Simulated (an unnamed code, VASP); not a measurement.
## One calculation of Al2O3, two programs

INCAR

```
ALGO = Normal
EDIFF = 1E-6
ENCUT = 600
GGA = PS
GGA_COMPAT = F
ISIF = 2
ISMEAR = 0
LASPH = T
LCHARG = T
LELF = T
LREAL = F
LVHAR = T
LWAVE = F
NBANDS = 20
NELM = 120
PREC = Accurate
SIGMA = 0.05
```

The input KPOINTS:

```
k-points
0
Gamma
  9 9 9
```

Contents of POSCAR:

```
Al2O3
1.0
    1.4882922619      0.8592659380      5.9264790066
   -1.4882922619      0.8592659380      5.9264790066
    0.0000000000     -1.7185318762      5.9264790065
Al O
2 3
Direct
    0.8191328198      0.8191328198      0.8191328198
    0.3067220637      0.3067220637      0.3067220637
    0.9717869623      0.9717869623      0.9717869623
    0.4178883852      0.4178883852      0.4178883852
    0.1935353343      0.1935353343      0.1935353343
```

Input for the unnamed code:

```yaml
crystal:
  lattice:
    - [1.4882922619, 0.859265938, 5.9264790066]
    - [-1.4882922619, 0.859265938, 5.9264790066]
    - [0.0, -1.7185318762, 5.9264790065]
  atoms:
    - { symbol: Al, position: [0.8191328198, 0.8191328198, 0.8191328198] }
    - { symbol: Al, position: [0.3067220637, 0.3067220637, 0.3067220637] }
    - { symbol: O, position: [0.9717869623, 0.9717869623, 0.9717869623] }
    - { symbol: O, position: [0.4178883852, 0.4178883852, 0.4178883852] }
    - { symbol: O, position: [0.1935353343, 0.1935353343, 0.1935353343] }
basis:
  ecutwfc: 520.0
kpoints:
  mp_grid: { grid: [9, 9, 9] }
hamiltonian:
  xc: pbesol
  pseudopotentials: { kind: paw, paw: { folder: soft_1 } }
scf:
  occupations: { method: gaussian, width: 0.05 }
output:
  forces: true
  stress: true
  eigenvalues: true
```

Alike in both runs: task single point; functional PBEsol; k mesh 9 × 9 × 9; occupations gaussian, width 0.05 eV; no spin polarisation.

```csv
,VASP,unnamed code
version,VASP 6.6.1,unnamed code
potentials or method,"VASP PAW PBE potentials, release 64 (Al, O), cutoff 600 eV","scalar-relativistic, plane waves, PAW"
valence electrons in the cell,24,24
```

The unnamed code gave:

```
gap on the k mesh at the Fermi level (eV)                     : 3.53
least direct gap on the mesh (eV)                             : 3.53
pressure (GPa)                                                : 3.5
traceless stress, the component that is largest in VASP (GPa) : -16.77
rms of the force components (eV/Å)                            : 1.503
```

Task: Estimate VASP's values.

Result: gap on the k mesh at the Fermi level (eV): 3.54; least direct gap on the mesh (eV): 3.54; pressure (GPa): 3.5; traceless stress, the component that is largest in VASP (GPa): -16.97; rms of the force components (eV/Å): 1.504.

VASP's potentials were made for PBE, not for PBEsol, and the unnamed code warns of the same on its side. Atom by atom the forces differ by 0.004 eV/Å (rms over components). The functional is the same, so the differences come from potentials, cutoffs and numerics.

Time and hardware:

|  | unnamed code | VASP |
| --- | --- | --- |
| wall time | 3.6 s | not given |
| run on | 1 thread | 1 core |
| processor | Intel Xeon 6975P-C (Granite Rapids) | Intel Xeon 8259CL |
| launch command | `dft run input.yaml --threads 1 --pin off --max-ram 2048MiB --backend cpu --events-out ev --progress --plain --runs-dir out` | `mpirun -np 1 vasp_std > vasp.out` |

Each run was timed once on a host shared with other jobs, which can slow it. A time includes anything else that the run computed. The unnamed code was a development build.
